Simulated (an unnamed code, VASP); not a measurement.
**Bi: VASP beside the unnamed code**

```
Bi
1.0
     3.47566    0.00000    0.00000
    -1.73783    3.01001    0.00000
     0.00000    0.00000    5.76856
Bi
2
Direct
  0.33333 0.66667 0.25000
  0.66667 0.33333 0.75000
```

Alike in both runs: task single point; functional BLYP; k mesh 11 × 11 × 6; occupations fermi-dirac, width 0.1 eV; no spin polarisation.

|  | VASP | unnamed code |
| --- | --- | --- |
| version | VASP 6.6.1 | unnamed code |
| potentials or method | VASP PAW PBE potentials, release 64 (Bi_d) | plane waves (420 eV) with PAW, scalar-relativistic |
| plane-wave cutoff (eV) | 520 | 420 |
| valence electrons in the cell | 30 | 30 |

The unnamed code gave:

| Quantity | Value |
| --- | --- |
| pressure (GPa) | 7.1 |
| traceless stress, the component that is largest in VASP (GPa) | -0.05 |

Q: Which values does VASP return?

A: Pressure (GPa): 7.3; traceless stress, the component that is largest in VASP (GPa): -0.06.

VASP's potentials were made for PBE, not for BLYP. With one functional, cell and mesh, what is left measures potentials, basis and numerics.

Spin-orbit coupling is off throughout.
